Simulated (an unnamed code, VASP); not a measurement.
**AgIrC6N6 in VASP and in the unnamed code**

```
Ag Ir C N
1.0
     0.00000    5.36468    5.36468
     5.36468    0.00000    5.36468
     5.36468    5.36468    0.00000
Ag Ir C N
1 1 6 6
Direct
  0.00000 0.00000 0.00000
  0.50000 0.50000 0.50000
  0.79399 0.20601 0.20601
  0.20601 0.79399 0.20601
  0.20601 0.20601 0.79399
  0.20601 0.79399 0.79399
  0.79399 0.20601 0.79399
  0.79399 0.79399 0.20601
  0.68553 0.31447 0.31447
  0.31447 0.68553 0.31447
  0.31447 0.31447 0.68553
  0.31447 0.68553 0.68553
  0.68553 0.31447 0.68553
  0.68553 0.68553 0.31447
```

Alike in both runs: functional PBE; k mesh 6 × 6 × 6; occupations gaussian, width 0.1 eV; no spin polarisation.

The unnamed code relaxed the structure, and its values are those at the end. VASP's run is a single point on that final structure, the one shown.

|  | VASP | unnamed code |
| --- | --- | --- |
| version | VASP 6.6.1 | unnamed code |
| potentials or method | VASP PAW PBE potentials, release 64 (Ag, Ir, C, N) | scalar-relativistic, plane waves, PAW |
| plane-wave cutoff (eV) | 520 | 420 |
| valence electrons in the cell | 74 | 90 |

```csv
,VASP,unnamed code,unnamed code less VASP
gap on the k mesh at the Fermi level (eV),none,none,-
pressure (GPa),0.6,0.0,-0.54
rms of the force components (eV/Å),0.187,0.003,-0.1836
```

A gap of «none» marks a metal or a gap that the smearing closes. One of these differences is far larger than is usual between the two programs; its cause wasn't traced. VASP's potentials hold 74 valence electrons a cell and the unnamed code's 90, so a difference there can come from the potentials and not from the codes.

Neither program's run includes spin-orbit coupling. Noted on VASP's run: the standard files for N, O and F lose accuracy on very short bonds.

Time and hardware:

|  | VASP | unnamed code |
| --- | --- | --- |
| wall time | not given | 37 s |
| run on | 1 core | 1 thread |
| processor | AMD EPYC 9R45 (Zen 5) | Intel Xeon Platinum 8581C (Emerald Rapids) |
| launch command | `mpirun -np 1 vasp_std > vasp.out` | `dft run input.yaml --threads 1 --pin off --max-ram 2560MiB --backend cpu --events-out ev --progress --plain --runs-dir out` |

Each time is that of a single run on a shared host, so it is rough. The unnamed code's time covers its whole relaxation, of 3 steps. The unnamed code was a development build.
